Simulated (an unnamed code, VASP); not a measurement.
## SiF: VASP beside the unnamed code

```xyz
2
Lattice="1.3386 0.7728 3.8983 -1.3386 0.7728 3.8983 0.0000 -1.5457 3.8983" Properties=species:S:1:pos:R:3 pbc="T T T"
Si    0.0000    0.0000    5.8475
F     0.0000    0.0000    0.0000
```

Alike in both runs: task single point; functional PBE0; k mesh 7 × 7 × 7; occupations fermi-dirac, width 0.05 eV; no spin polarisation.

```csv
,VASP,unnamed code
version,VASP 6.6.1,unnamed code
potentials or method,"VASP PAW PBE potentials, release 64 (Si, F)",unnamed-code PAW
plane-wave cutoff (eV),520,420
valence electrons in the cell,11,11
```

|  | VASP | unnamed code | unnamed code less VASP |
| --- | --- | --- | --- |
| gap on the k mesh at the Fermi level (eV) | none | none | - |
| pressure (GPa) | -3.7 | -3.4 | +0.29 |
| traceless stress, the component that is largest in VASP (GPa) | 0.78 | 0.36 | -0.423 |

A gap of «none» marks a metal or a gap that the smearing closes. With one functional, cell and mesh, what is left measures potentials, basis and numerics.

The k mesh is coarse, so the values compare programs but aren't converged.

Run times:

|  | VASP | unnamed code |
| --- | --- | --- |
| wall time | not given | 46 s |
| run on | 1 core | 2 threads |
| processor | Intel Xeon Platinum 8559C (Emerald Rapids) | Intel Xeon at 2.7 GHz |
| launch command | `mpirun -np 1 vasp_std > vasp.out` | `dft run input.yaml --threads 2 --pin off --max-ram 5632MiB --backend cpu --events-out ev --progress --plain --runs-dir out` |

Each time is that of a single run on a host shared with other jobs, which can slow it. A time includes anything else that the run computed. The unnamed code was a development build. These times show the scale of the cost.
